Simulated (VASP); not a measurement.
A run of VASP 6.6.1:

The input POSCAR:

```
GaN
1.0
    0.0000000000      2.2535006075      2.2535006075
    2.2535006075      0.0000000000      2.2535006075
    2.2535006075      2.2535006075      0.0000000000
Ga N
1 1
Direct
    0.0000000000      0.0000000000      0.0000000000
    0.2500000000      0.2500000000      0.2500000000
```

File INCAR.step1:

```
ALGO = Normal
EDIFF = 1E-5
ENCUT = 1080
GGA = PE
GGA_COMPAT = False
ISIF = 2
ISMEAR = -1
LASPH = True
LREAL = False
LWAVE = True
NBANDS = 16
NELM = 120
PREC = Accurate
SIGMA = 0.05
```

INCAR.step2

```
AEXX = 0.1
ALGO = Normal
EDIFF = 1E-6
ENCUT = 1080
GGA_COMPAT = False
ISIF = 2
ISMEAR = -1
ISTART = 1
LASPH = True
LCHARG = True
LELF = True
LHFCALC = True
LMIXTAU = True
LREAL = False
LVHAR = True
LWAVE = False
METAGGA = R2SCAN
NBANDS = 16
NELM = 120
PREC = Accurate
PRECFOCK = Normal
SIGMA = 0.05
```

File KPOINTS:

```
k-points
0
Gamma
  5 5 5
```

Potentials or basis: VASP PAW PBE potentials, release 64 (Ga_d, N_h).

The run is started by

```bash
$ cat potpaw_PBE.64/Ga_d/POTCAR potpaw_PBE.64/N_h/POTCAR > POTCAR
$ cp INCAR.step1 INCAR
$ mpirun -np 1 vasp_std > vasp.out
$ cp INCAR.step2 INCAR
$ mpirun -np 1 vasp_std > vasp.out
```

Hardware: 1 thread of Intel(R) Xeon(R) Platinum 8488C (Sapphire Rapids) (shared host).

Estimate the wall time of this run.

Wall time 22 min on 1 thread of Intel(R) Xeon(R) Platinum 8488C (Sapphire Rapids), on a shared host, peak memory 0.24 GiB. Counts: k points 10.
